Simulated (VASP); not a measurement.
# Pr2B (Fd-3m) in VASP: relaxation of cell and atoms with PBE

Aim: the relaxation of cell and atoms of Pr2B with PBE.

Everything below comes from runs of VASP 6.6.1. Logs are shortened: lines on timing, memory, paths and dates and some standing lists are left out, and cuts for length are marked.

**1. The cell of the first run**

The structure is cubic, space group Fd-3m (No. 227). Conventional cell: a = 8.139 Å, b = 8.139 Å, c = 8.139 Å, α = 90.00°, β = 90.00°, γ = 90.00°. Pr (site symmetry -3m) has 6 Pr at 2.88 Å and 6 B at 3.37 Å within 3.8 Å. Within 4.4 Å of B (site symmetry -43m) lie 12 Pr at 3.37 Å and 4 B at 3.52 Å.

The cell was generated, and may not be a known phase.

**2. Relaxation of cell and atoms, PBE**

INCAR

```
PREC = Accurate
ENCUT = 500
EDIFF = 1E-7
ISMEAR = 0
SIGMA = 0.2
LREAL = False
LASPH = True
NELM = 200
ALGO = Normal
ISIF = 3
LWAVE = False
LCHARG = False
GGA = PE
IBRION = 2
NSW = 36
EDIFFG = -0.08
GGA_COMPAT = False
NELMIN = 4
LMAXMIX = 6
```

KPOINTS

```
regular mesh
0
Gamma
  4 4 4
```

POSCAR

```
Pr2B
1.0
    0.0000000000      4.0692839000      4.0692839000
    4.0692839000      0.0000000000      4.0692839000
    4.0692839000      4.0692839000      0.0000000000
Pr B
4 2
Direct
    0.6250000000      0.6250000000      0.6250000000
    0.1250000000      0.6250000000      0.6250000000
    0.6250000000      0.6250000000      0.1250000000
    0.6250000000      0.1250000000      0.6250000000
    0.0000000000      0.0000000000      0.0000000000
    0.2500000000      0.2500000000      0.2500000000
```

Potentials or basis: VASP PAW PBE potentials, release 64 (Pr_3, B), 4f in core.

Started as:

```console
$ cat potpaw_PBE.64/Pr_3/POTCAR potpaw_PBE.64/B/POTCAR > POTCAR
$ mpirun -np 1 vasp_std > vasp.out
```

OUTCAR:

```text
PREC = Accurate
   ENCUT = 500
   EDIFF = 1E-7
   ISMEAR = 0
   LREAL = False
   LASPH = True
   NELM = 200
   ISIF = 3
   GGA = PE
   IBRION = 2
   NSW = 36
   EDIFFG = -0.08
   NELMIN = 4

 ion  position               nearest neighbor table
   1  0.625  0.625  0.625-   2 2.88   3 2.88   4 2.88   3 2.88   4 2.88   2 2.88
   2  0.125  0.625  0.625-   1 2.88   3 2.88   4 2.88   1 2.88   3 2.88   4 2.88
   3  0.625  0.625  0.125-   1 2.88   1 2.88   2 2.88   4 2.88   4 2.88   2 2.88
   4  0.625  0.125  0.625-   1 2.88   3 2.88   1 2.88   2 2.88   3 2.88   2 2.88
   5  0.000  0.000  0.000-
   6  0.250  0.250  0.250-

  LATTYP: Found a face centered cubic cell.
 ALAT       =     8.1385678000

  Lattice vectors:

 A1 = (   0.0000000000,   4.0692839000,   4.0692839000)
 A2 = (   4.0692839000,   0.0000000000,   4.0692839000)
 A3 = (   4.0692839000,   4.0692839000,   0.0000000000)

Analysis of symmetry for initial positions (statically):
=====================================================================
 Subroutine PRICEL returns:
 Original cell was already a primitive cell.

 Routine SETGRP: Setting up the symmetry group for a
 face centered cubic supercell.

 Subroutine GETGRP returns: Found 48 space group operations
 (whereof 24 operations were pure point group operations)
 out of a pool of 48 trial point group operations.

The static configuration has the point symmetry T_d .
 The point group associated with its full space group is O_h .

Analysis of symmetry for dynamics (positions and initial velocities):
=====================================================================
 Subroutine PRICEL returns:
 Original cell was already a primitive cell.

 Routine SETGRP: Setting up the symmetry group for a
 face centered cubic supercell.

 Subroutine GETGRP returns: Found 48 space group operations
 (whereof 24 operations were pure point group operations)
 out of a pool of 48 trial point group operations.

The dynamic configuration has the point symmetry T_d .
 The point group associated with its full space group is O_h .

 Subroutine INISYM returns: Found 48 space group operations
 (whereof 24 operations are pure point group operations),
 and found     1 'primitive' translations

----------------------------------------------------------------------------------------

                                     Primitive cell

  volume of cell :     134.7671

  direct lattice vectors                    reciprocal lattice vectors
     0.000000000  4.069283900  4.069283900    -0.122871742  0.122871742  0.122871742
     4.069283900  0.000000000  4.069283900     0.122871742 -0.122871742  0.122871742
     4.069283900  4.069283900  0.000000000     0.122871742  0.122871742 -0.122871742

  length of vectors
     5.754836481  5.754836481  5.754836481     0.212820099  0.212820099  0.212820099

  position of ions in fractional coordinates (direct lattice)
     0.625000000  0.625000000  0.625000000
     0.125000000  0.625000000  0.625000000
     0.625000000  0.625000000  0.125000000
     0.625000000  0.125000000  0.625000000
     0.000000000  0.000000000  0.000000000
     0.250000000  0.250000000  0.250000000

  ion indices of the primitive-cell ions
   primitive index   ion index
                 1           1
                 2           2
                 3           3
                 4           4
                 5           5
                 6           6

----------------------------------------------------------------------------------------

 KPOINTS: regular mesh

Automatic generation of k-mesh.
 Grid dimensions read from file:
 generate k-points for:    4    4    4

 Generating k-lattice:

  Cartesian coordinates                     Fractional coordinates (reciprocal lattice)
    -0.030717935  0.030717935  0.030717935     0.250000000  0.000000000  0.000000000
     0.030717935 -0.030717935  0.030717935     0.000000000  0.250000000  0.000000000
     0.030717935  0.030717935 -0.030717935     0.000000000  0.000000000  0.250000000

  Length of vectors
     0.053205025  0.053205025  0.053205025

  Shift w.r.t. Gamma in fractional coordinates (k-lattice)
     0.000000000  0.000000000  0.000000000

 Subroutine IBZKPT returns following result:
 ===========================================

 Found      8 irreducible k-points:

 Following reciprocal coordinates:
            Coordinates               Weight
  0.000000  0.000000  0.000000      1.000000
  0.250000  0.000000  0.000000      8.000000
  0.500000  0.000000  0.000000      4.000000
  0.250000  0.250000  0.000000      6.000000
  0.500000  0.250000  0.000000     24.000000
 -0.250000  0.250000  0.000000     12.000000
  0.500000  0.500000  0.000000      3.000000
 -0.250000  0.500000  0.250000      6.000000
   k-points           NKPTS =      8   k-points in BZ     NKDIM =      8   number of bands    NBANDS=     30
   number of dos      NEDOS =    301   number of ions     NIONS =      6
   total plane-waves  NPLWV =  74088
   dimension x,y,z NGX =    42 NGY =   42 NGZ =   42
   dimension x,y,z NGXF=    84 NGYF=   84 NGZF=   84
   ions per type =               4   2
   NGX,Y,Z   is equivalent  to a cutoff of  12.13, 12.13, 12.13 a.u.
   NGXF,Y,Z  is equivalent  to a cutoff of  24.27, 24.27, 24.27 a.u.
 SYSTEM =  unknown system
   PREC   = accura    normal or accurate (medium, high low for compatibility)
   ISTART =      0    job   : 0-new  1-cont  2-samecut
   ICHARG =      2    charge: 1-file 2-atom 10-const
   ISPIN  =      1    spin polarized calculation?
   LNONCOLLINEAR =      F non collinear calculations
   LSORBIT =      F    spin-orbit coupling
   LASPH  =      T    aspherical Exc in radial PAW
   ENCUT  =  500.0 eV  36.75 Ry    6.06 a.u.  10.49 10.49 10.49*2*pi/ulx,y,z
   NELM   =    200;   NELMIN=  4; NELMDL= -5     # of ELM steps
   EDIFF  = 0.1E-06   stopping-criterion for ELM
   LREAL  =      F    real-space projection
   EDIFFG = -.8E-01   stopping-criterion for IOM
   NSW    =     36    number of steps for IOM
   IBRION =      2    ionic relax: 0-MD 1-quasi-New 2-CG
   NFREE  =      1    steps in history (QN), initial steepest desc. (CG)
   ISIF   =      3    stress and relaxation
   ISYM   =      2    0-nonsym 1-usesym 2-fastsym
   POTIM  = 0.5000    time-step for ionic-motion
   TEBEG  =    0.0;   TEEND  =   0.0 temperature during run
   PSTRESS=    0.0 pullay stress
   NELECT =      50.0000    total number of electrons
   NUPDOWN=      -1.0000    fix difference up-down
   EMIN   =  10.00;   EMAX   =-10.00  energy-range for DOS
   EFERMI =   0.00;   METHOD = LEGACY
   ISMEAR =     0;   SIGMA  =   0.20  broadening in eV -4-tet -1-fermi 0-gaus
   EFERMI_NEDOS =   21; number of points for ismear=-14 and -15
   IALGO  =     38    algorithm
   IMIX   =      4    mixing-type and parameters
     AMIX     =   0.40;   BMIX     =  1.00
     AMIX_MAG =   1.60;   BMIX_MAG =  1.00
  volume/ion in A,a.u.               =      22.46       151.58
  Fermi-wavevector in a.u.,A,eV,Ry     =   1.176351  2.222981 18.827758  1.383801
  Thomas-Fermi vector in A             =   2.312716
   LORBIT       =      0    0 simple, 1 ext, 2 COOP (PROOUT), +10 PAW based schemes
   GGA     = PE    functional components
   LHFCALC =     F    Hartree Fock is set to
   AEXX    =    0.0000 exact exchange contribution
   IVDW    =     0    specifies the selected vdW correction
   LEPSILON=     F    determine dielectric tensor
   LRPA    =     F    only Hartree local field effects (RPA)
 conjugate gradient relaxation of ions
 non-spin polarized calculation
 Gauss-broadening in eV      SIGMA  =   0.20
  energy-cutoff  :      500.00
  volume of cell :      134.77
 maximum number of plane-waves:      3479
 NGX is ok and might be reduce to    42

--------------------------------------- Ionic step        1  -------------------------------------------

 number of electron      50.0000001 magnetization

 Free energy of the ion-electron system (eV)
  ---------------------------------------------------
  ext. energy  EPLUGINS =         0.00000000
  ---------------------------------------------------
  free energy    TOTEN  =       -21.51328745 eV

  energy without entropy =      -21.38580779  energy(sigma->0) =      -21.44954762

 E-fermi :   4.2657     XC(G=0): -10.4981

 val. band max:        4.2284148499   @ k =  -0.2500   0.2500   0.0000
 cond. band min:       4.2802081938   @ k =   0.2500   0.0000   0.0000
 fundamental gap:      0.0517933439
 Fermi energy:         4.2656955476

 k-point     1 :       0.0000    0.0000    0.0000
  band No.  band energies     occupation
      1     -32.7198      2.00000
      2     -31.4352      2.00000
      3     -31.4352      2.00000
      4     -31.4352      2.00000
      5     -17.9069      2.00000
      6     -15.4915      2.00000
[... 586 lines left out ...]
 POSITION                                       TOTAL-FORCE (eV/Angst)
 -----------------------------------------------------------------------------------
      5.56256      5.56256      5.56256         0.000000     -0.000000      0.000000
      5.56256      3.33753      3.33753         0.000000     -0.000000      0.000000
      3.33753      3.33753      5.56256         0.000000      0.000000      0.000000
      3.33753      5.56256      3.33753         0.000000     -0.000000      0.000000
      4.45005      8.90009      4.45005        -0.000000      0.000000     -0.000000
      2.22502      2.22502      2.22502         0.000000     -0.000000     -0.000000
 -----------------------------------------------------------------------------------
    total drift:                                0.000000      0.000000      0.000000

  FREE ENERGIE OF THE ION-ELECTRON SYSTEM (eV)
  ---------------------------------------------------
  free  energy   TOTEN  =       -22.6465893982 eV

  energy  without entropy=      -22.5139937548  energy(sigma->0) =      -22.58029158

--------------------------------------- Ionic step        3  -------------------------------------------

 number of electron      50.0000002 magnetization

 Free energy of the ion-electron system (eV)
  ---------------------------------------------------
  ext. energy  EPLUGINS =         0.00000000
  ---------------------------------------------------
  free energy    TOTEN  =       -22.68429972 eV

  energy without entropy =      -22.55511175  energy(sigma->0) =      -22.61970573

 E-fermi :   2.9508     XC(G=0):  -9.5608

 val. band max:        2.8831767288   @ k =  -0.2500   0.2500   0.0000
 cond. band min:       3.0115621139   @ k =  -0.2500   0.2500   0.0000
 fundamental gap:      0.1283853851
 Fermi energy:         2.9508184259

 k-point     1 :       0.0000    0.0000    0.0000
  band No.  band energies     occupation
      1     -33.6769      2.00000
      2     -33.0355      2.00000
      3     -33.0355      2.00000
      4     -33.0355      2.00000
      5     -17.7487      2.00000
      6     -16.2506      2.00000
[... 275 lines left out ...]
 POSITION                                       TOTAL-FORCE (eV/Angst)
 -----------------------------------------------------------------------------------
      5.47187      5.47187      5.47187        -0.000000     -0.000000      0.000000
      5.47187      3.28312      3.28312        -0.000000     -0.000000      0.000000
      3.28312      3.28312      5.47187        -0.000000     -0.000000      0.000000
      3.28312      5.47187      3.28312        -0.000000     -0.000000      0.000000
      0.00000      0.00000      0.00000         0.000000      0.000000      0.000000
      2.18875      2.18875      2.18875        -0.000000     -0.000000     -0.000000
 -----------------------------------------------------------------------------------
    total drift:                                0.000000      0.000000      0.000000

  FREE ENERGIE OF THE ION-ELECTRON SYSTEM (eV)
  ---------------------------------------------------
  free  energy   TOTEN  =       -22.6842997187 eV

  energy  without entropy=      -22.5551117504  energy(sigma->0) =      -22.61970573

 reached required accuracy - stopping structural energy minimisation
```

It took 2.2 min on 1 thread of Intel Xeon Platinum 8488C (Sapphire Rapids), shared host; peak memory 0.28 GiB.

Results:

```
Free energy                           : -22.6843 eV
Relaxed volume                        : 27.96 Å³/atom
Relaxed cell                          : a = 6.191 Å, b = 6.191 Å, c = 6.191 Å, α = 60.00°, β = 60.00°, γ = 60.00°
Space group after relaxing (to 0.1 Å) : Fd-3m (No. 227)
Energy gained by relaxing             : 195.2 meV/atom
Ionic steps                           : 3
Pressure after relaxing               : 0.1 GPa
Band gap on the k mesh                : zero (bands 25 and 26 overlap by 0.72 eV)
```

Step by step:
```tsv
step	energy change (eV)	largest force (eV/Å)	pressure (GPa)	volume (Å³)
1	0.0000	0.0000	13.84	134.77
2	-1.1333	0.0000	-1.49	176.25
3	-1.1710	0.0000	0.14	167.77
```

Final structure:
```xyz
6
Lattice="0.0000 4.3775 4.3775 4.3775 0.0000 4.3775 4.3775 4.3775 0.0000" Properties=species:S:1:pos:R:3 pbc="T T T"
Pr    5.4719    5.4719    5.4719
Pr    5.4719    3.2831    3.2831
Pr    3.2831    3.2831    5.4719
Pr    3.2831    5.4719    3.2831
B     0.0000    0.0000    0.0000
B     2.1887    2.1887    2.1887
```

Caveat: the volume moved by over 15 % at a fixed basis, so the end points are rough; spin-orbit coupling is left out, which moves the levels of the heavy elements; the 4f electrons are frozen in the core, so they carry no moment and show no levels. Spin polarisation is off, so any magnetic state and its effect on volume and gap are missing.

The gap in the log of VASP goes by the Fermi energy; the results here count the filled bands.